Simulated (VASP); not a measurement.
A run of VASP 6.6.1 is set up as follows.

Contents of INCAR:

```
PREC = Accurate
ENCUT = 520
EDIFF = 1E-6
ISMEAR = -1
SIGMA = 0.1
LREAL = False
LASPH = True
NELM = 60
ALGO = Normal
ISIF = 2
LWAVE = False
LCHARG = False
GGA = PE
NBANDS = 20
```

File KPOINTS:

```
Automatic mesh
0
Gamma
  15 15 15
```

POSCAR

```
Nb
1.0
   -2.0582483198      2.0582483198      1.1324879805
    2.0582483198     -2.0582483198      1.1324879805
    2.0582483198      2.0582483198     -1.1324879805
Nb
2
Direct
   -0.3750000000     -0.1250000000     -0.2500000000
    0.3750000000      0.1250000000      0.2500000000
```

Potentials or basis: VASP PAW PBE potentials, release 64 (Nb_sv).

Launch:

```console
$ cat potpaw_PBE.64/Nb_sv/POTCAR > POTCAR
$ mpirun -np 1 vasp_std > vasp.out
```

**Question.** Estimate the band gap on the k mesh.

**Answer.** Zero (bands 13 and 14 overlap by 3.63 eV).

**Question.** What does it give for the pressure?

**Answer.** 389.9 GPa.

Stress tensor (GPa, compression positive):
```
389.87   0.00   0.00
  0.00 389.87   0.00
  0.00   0.00 389.98
```

Caveat: the cell stands under pressure.

The PBE single point behind this (2 atoms in its input) took 52 s of wall time on one MPI rank of Intel Xeon Platinum 8488C (Sapphire Rapids). The host was shared with other jobs, which can slow a run.
